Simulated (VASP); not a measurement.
## Ti3Si: relaxation of shape and atoms at fixed volume with r2SCAN

The system is Ti3Si.

```xyz
8
Lattice="5.3893 0.0000 0.0000 -2.6946 4.6673 0.0000 0.0000 0.0000 4.3232" Properties=species:S:1:pos:R:3 pbc="T T T"
Ti    1.3877    0.8012    3.2424
Ti    4.0016    0.8012    3.2424
Ti    2.6946    3.0649    3.2424
Ti    1.3069    3.8661    1.0808
Ti   -1.3069    3.8661    1.0808
Ti    0.0000    1.6024    1.0808
Si    0.0000    3.1115    3.2424
Si    2.6946    1.5558    1.0808
```

```yaml
Program: VASP 6.6.1
Task: relaxation of shape and atoms at fixed volume
Functional: r2SCAN
Potentials_or_basis: VASP PAW PBE potentials, release 64 (Ti_sv, Si)
Cutoff: 600 eV
k_mesh: 6 × 6 × 8
Occupations: gaussian, width 0.1 eV
Spin: no spin polarisation
Dipole_correction: no
Further_INCAR_settings: ALGO = Normal; EDIFF = 1e-07; IBRION = 2; EDIFFG = -0.01; NSW = 50; ISIF = 4
```

- Energy gained by relaxing: 0.0 meV/atom
- Ionic steps: 2
- Pressure after relaxing: 24.0 GPa
- Largest force after relaxing: 0.004 eV/Å
- Band gap on the k mesh: zero (bands 40 and 41 overlap by 0.48 eV)

Forces in eV/Å, atoms in the order of the input:
```
Ti  -0.003 -0.002  0.000
Ti   0.003 -0.002  0.000
Ti   0.000  0.004  0.000
Ti   0.003  0.002  0.000
Ti  -0.003  0.002  0.000
Ti   0.000 -0.004  0.000
Si   0.000  0.000  0.000
Si   0.000  0.000  0.000
```

The path:
| step | energy change (eV) | largest force (eV/Å) | pressure (GPa) | volume (Å³) |
| --- | --- | --- | --- | --- |
| 1 | 0.0000 | 0.0183 | 23.96 | 108.74 |
| 2 | -0.0002 | 0.0036 | 23.95 | 108.74 |

Final structure:
```cif
data_structure
_symmetry_space_group_name_H-M 'P 1'
_symmetry_Int_Tables_number 1
_cell_length_a 5.3862
_cell_length_b 5.3862
_cell_length_c 4.3282
_cell_angle_alpha 90.000
_cell_angle_beta 90.000
_cell_angle_gamma 120.000
_cell_volume 108.74
loop_
_atom_site_label
_atom_site_type_symbol
_atom_site_fract_x
_atom_site_fract_y
_atom_site_fract_z
_atom_site_occupancy
Ti1 Ti 0.34314 0.17157 0.75000 1
Ti2 Ti 0.82843 0.17157 0.75000 1
Ti3 Ti 0.82843 0.65686 0.75000 1
Ti4 Ti 0.65686 0.82843 0.25000 1
Ti5 Ti 0.17157 0.82843 0.25000 1
Ti6 Ti 0.17157 0.34314 0.25000 1
Si1 Si 0.33333 0.66667 0.75000 1
Si2 Si 0.66667 0.33333 0.25000 1
```

Levels at points of the mesh, in eV from the Fermi level:
| k point | band 37 | band 38 | band 39 | band 40 | band 41 | band 42 | band 43 | band 44 |
| --- | --- | --- | --- | --- | --- | --- | --- | --- |
| (0.00, 0.00, 0.00) | -1.73 | -1.73 | -0.76 | -0.13 | 0.60 | 0.60 | 0.70 | 0.75 |
| (0.50, 0.00, 0.00) | -1.19 | -0.83 | -0.81 | 0.04 | 0.44 | 0.58 | 0.74 | 1.09 |
| (0.00, 0.00, 0.50) | -1.30 | -1.30 | -0.74 | -0.74 | -0.04 | -0.04 | -0.04 | -0.04 |
| (0.50, 0.00, 0.50) | -0.64 | -0.64 | -0.37 | -0.37 | -0.01 | -0.01 | 0.60 | 0.60 |

Wall time 18 min on 4 MPI ranks on Oxide Virtual Turin-like Processor (shared host), peak memory 0.39 GiB a rank.

Caveat: the PAW data sets were made with another functional, which shifts forces and pressure a little.
